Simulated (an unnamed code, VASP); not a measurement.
## I: VASP beside the unnamed code

```xyz
4
Lattice="4.7156 -2.3226 0.0000 4.7156 2.3226 0.0000 0.0000 0.0000 9.7792" Properties=species:S:1:pos:R:3 pbc="T T T"
I     4.7156    1.5778    1.1933
I     4.7156   -0.7449    3.6963
I     4.7156   -1.5778    8.5859
I     4.7156    0.7449    6.0829
```

Alike in both runs: functional PBE; k mesh 6 × 6 × 4; occupations gaussian, width 0.02 eV; no spin polarisation.

The unnamed code relaxed the structure, and its values are those at the end. VASP's run is a single point on that final structure, the one shown.

|  | VASP | unnamed code |
| --- | --- | --- |
| version | VASP 6.6.1 | unnamed code |
| potentials or method | VASP PAW PBE potentials, release 64 (I) | scalar-relativistic, plane waves, PAW |
| plane-wave cutoff (eV) | 520 | 420 |
| valence electrons in the cell | 28 | 68 |

|  | VASP | unnamed code | unnamed code less VASP |
| --- | --- | --- | --- |
| gap on the k mesh at the Fermi level (eV) | 1.09 | 1.09 | -0.002 |
| least direct gap on the mesh (eV) | 1.12 | 1.11 | -0.007 |
| pressure (GPa) | 0.0 | 0.0 | +0.03 |
| rms of the force components (eV/Å) | 0.012 | 0.003 | -0.0091 |

VASP's potentials hold 28 valence electrons a cell and the unnamed code's 68, so a difference there can come from the potentials and not from the codes.

Spin-orbit coupling is off throughout.

Run times:

|  | VASP | unnamed code |
| --- | --- | --- |
| wall time | not given | 57 s |
| run on | 1 core | 1 thread |
| processor | AMD EPYC 9R45 (Zen 5) | Arm Neoverse V2 |
| launch command | `mpirun -np 1 vasp_std > vasp.out` | `dft run input.yaml --threads 1 --pin off --max-ram 2560MiB --backend cpu --events-out ev --progress --plain --runs-dir out` |

Each run was timed once on a host shared with other jobs, which can slow it. The unnamed code's time covers its whole relaxation, of 4 steps. The unnamed code was a development build. These times show the scale of the cost.
